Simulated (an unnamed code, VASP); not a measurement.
# One calculation of BAs2, two programs

Contents of INCAR:

```
  ALGO = Normal
  EDIFF = 1E-6
  EDIFFG = -0.04
  ENCUT = 600
  GGA = PE
  IBRION = 2
  ISIF = 3
  ISMEAR = 0
  LASPH = True
  LCHARG = False
  LREAL = False
  LWAVE = False
  NELM = 100
  NSW = 90
  PREC = Accurate
  SIGMA = 0.1
```

KPOINTS

```
k-points
0
Gamma
  6 6 6
```

The input POSCAR:

```
BAs2
1.0
    1.4958357852      0.8636211932      5.7916497454
   -1.4958357852      0.8636211932      5.7916497454
    0.0000000000     -1.7272423865      5.7916497454
B As
1 2
Direct
    0.0000000000      0.0000000000      0.0000000000
    0.7484000000      0.7484000000      0.7484000000
    0.5849000000      0.5849000000      0.5849000000
```

Input for the unnamed code:

```yaml
crystal:
  lattice:
    - [1.4958357852, 0.8636211932, 5.7916497454]
    - [-1.4958357852, 0.8636211932, 5.7916497454]
    - [0.0, -1.7272423865, 5.7916497454]
  atoms:
    - { symbol: B, position: [0.0, 0.0, 0.0] }
    - { symbol: As, position: [0.7484, 0.7484, 0.7484] }
    - { symbol: As, position: [0.5849, 0.5849, 0.5849] }
basis:
  ecutwfc: 420
kpoints:
  mp_grid: { grid: [6, 6, 6] }
hamiltonian:
  xc: pbe
scf:
  occupations: { method: gaussian, width: 0.1 }
  lower_state_search: "off"
output:
  forces: true
  stress: true
  eigenvalues: true
relax:
  adjacent_minimum: "off"
  f_tol: 0.04
  max_steps: 70
  cell: { stress_tol: 0.4 }
```

Alike in both runs: task relaxation of cell and atoms; functional PBE; k mesh 6 × 6 × 6; occupations gaussian, width 0.1 eV; no spin polarisation.

|  | VASP | unnamed code |
| --- | --- | --- |
| version | VASP 6.6.1 | unnamed code |
| potentials or method | VASP PAW PBE potentials, release 64 (B, As), cutoff 600 eV | scalar-relativistic, plane waves, PAW |
| valence electrons in the cell | 13 | 33 |

|  | VASP | unnamed code | unnamed code less VASP |
| --- | --- | --- | --- |
| gap on the k mesh at the Fermi level, each at its own relaxed structure (eV) | none | none | - |
| relaxed volume (Å³/atom) | 17.77 | 17.59 | -0.180 |
| relaxed length of the cell vector where the two differ most in proportion (Å) | 6.231 | 6.191 | -0.0402 |

A gap of «none» marks a metal or a gap that the smearing closes. VASP's potentials hold 13 valence electrons a cell and the unnamed code's 33, so a difference there can come from the potentials and not from the codes.

The k mesh is coarse, so the values compare programs but aren't converged. Noted on VASP's run: the volume moved by over 15 %.

Time and hardware:

|  | unnamed code | VASP |
| --- | --- | --- |
| wall time | 27 s | not given |
| run on | 1 thread | 1 core |
| processor | Intel Xeon Platinum 8259CL (Skylake/Cascade Lake) | Intel Xeon 8259CL |
| launch command | `dft run input.yaml --threads 1 --pin off --max-ram 2560MiB --backend cpu --events-out ev --progress --plain --runs-dir out` | `mpirun -np 1 vasp_std > vasp.out` |

Each run was timed once on a host shared with other jobs, which can slow it. The unnamed code's time covers its whole relaxation, of 8 steps. The unnamed code was a development build.
